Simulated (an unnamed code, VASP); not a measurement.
GaS: VASP beside the unnamed code

File INCAR:

```
SYSTEM = GaS
PREC = Accurate ; ENCUT = 500
EDIFF = 1E-6 ; ISMEAR = 0
SIGMA = 0.01 ; LREAL = .False.
LASPH = .True. ; NELM = 200
ALGO = Normal ; ISIF = 2
LWAVE = .False. ; LCHARG = .False.
MAGMOM = 0 0 0 0 0 0 0 0 0 0 0 0 0 0 0 0 0 0 0 0 0 0 0 0 ; LORBIT = 11
LSORBIT = .True. ; GGA_COMPAT = .False.
LORBMOM = .True. ; GGA = PE
NBANDS = 94 ; KPAR = 4
```

The input KPOINTS:

```
Automatic mesh
0
Gamma
  12 12 2
  0 0 0
```

POSCAR

```
GaS
1.0
    3.5795059751      0.0000000000      0.0000000000
   -1.7897529876      3.0999431075      0.0000000000
    0.0000000000      0.0000000000     15.5631241186
Ga S
4 4
Direct
    0.3333333333      0.6666666667      0.1716952313
    0.6666666667      0.3333333333      0.6716952313
    0.3333333333      0.6666666667      0.3283047687
    0.6666666667      0.3333333333      0.8283047687
    0.3333333333      0.6666666667      0.6028569202
    0.6666666667      0.3333333333      0.1028569202
    0.3333333333      0.6666666667      0.8971430798
    0.6666666667      0.3333333333      0.3971430798
```

Input for the unnamed code:

```yaml
crystal:
  lattice:
    - [3.5795059751, 0.0, 0.0]
    - [-1.7897529876, 3.0999431075, 0.0]
    - [0.0, 0.0, 15.5631241186]
  atoms:
    - { symbol: Ga, position: [0.3333333333, 0.6666666667, 0.1716952313] }
    - { symbol: Ga, position: [0.6666666667, 0.3333333333, 0.6716952313] }
    - { symbol: Ga, position: [0.3333333333, 0.6666666667, 0.3283047687] }
    - { symbol: Ga, position: [0.6666666667, 0.3333333333, 0.8283047687] }
    - { symbol: S, position: [0.3333333333, 0.6666666667, 0.6028569202] }
    - { symbol: S, position: [0.6666666667, 0.3333333333, 0.1028569202] }
    - { symbol: S, position: [0.3333333333, 0.6666666667, 0.8971430798] }
    - { symbol: S, position: [0.6666666667, 0.3333333333, 0.3971430798] }
kpoints:
  mp_grid: { grid: [12, 12, 2] }
  band_path:
    path:
      - [0.0, 0.0, 0.0]
      - [0.5, 0.0, 0.0]
      - [0.3333333333, 0.3333333333, 0.0]
      - [0.0, 0.0, 0.5]
      - [0.5, 0.0, 0.5]
      - [0.3333333333, 0.3333333333, 0.5]
      - [0.0, 0.5, 0.0]
    npoints: 1
hamiltonian:
  xc: pbe
scf:
  occupations: { method: fixed }
  n_extra_bands: 12
magnetization:
  noncollinear: true
  spin_orbit: true
output:
  forces: true
  stress: true
  eigenvalues: true
```

Alike in both runs: task single point; functional PBE; k mesh 12 × 12 × 2; non-collinear spin, spin-orbit coupling.

|  | VASP | unnamed code |
| --- | --- | --- |
| version | VASP 6.6.1 | unnamed code |
| potentials or method | VASP PAW PBE potentials, release 64 (Ga_d, S) | plane waves, PAW |
| plane-wave cutoff (eV) | 500 | 420 |
| occupations | gaussian, width 0.01 eV | fixed |
| valence electrons in the cell | 76 | 76 |

|  | VASP | unnamed code | unnamed code less VASP |
| --- | --- | --- | --- |
| pressure (GPa) | 3.1 | 3.1 | +0.01 |
| traceless stress, the component that is largest in VASP (GPa) | 0.11 | 0.05 | -0.061 |
| rms of the force components (eV/Å) | 0.102 | 0.098 | -0.0041 |

Atom by atom the forces differ by 0.004 eV/Å (rms over components).

Time and hardware:

|  | VASP | unnamed code |
| --- | --- | --- |
| wall time | not given | 52 s |
| run on | 4 cores (one MPI rank each) | 4 threads |
| processor | Intel Xeon 6975P-C (Granite Rapids) | Arm Neoverse V1 |
| launch command | `mpirun -np 4 vasp_ncl > vasp.out` | `dft run input.yaml --threads 4 --pin off --max-ram 7372MiB --backend cpu --events-out ev --progress --plain --runs-dir out` |

Each run was timed once on a shared host, so it is rough. A time includes anything else that the run computed. The unnamed code was a development build.
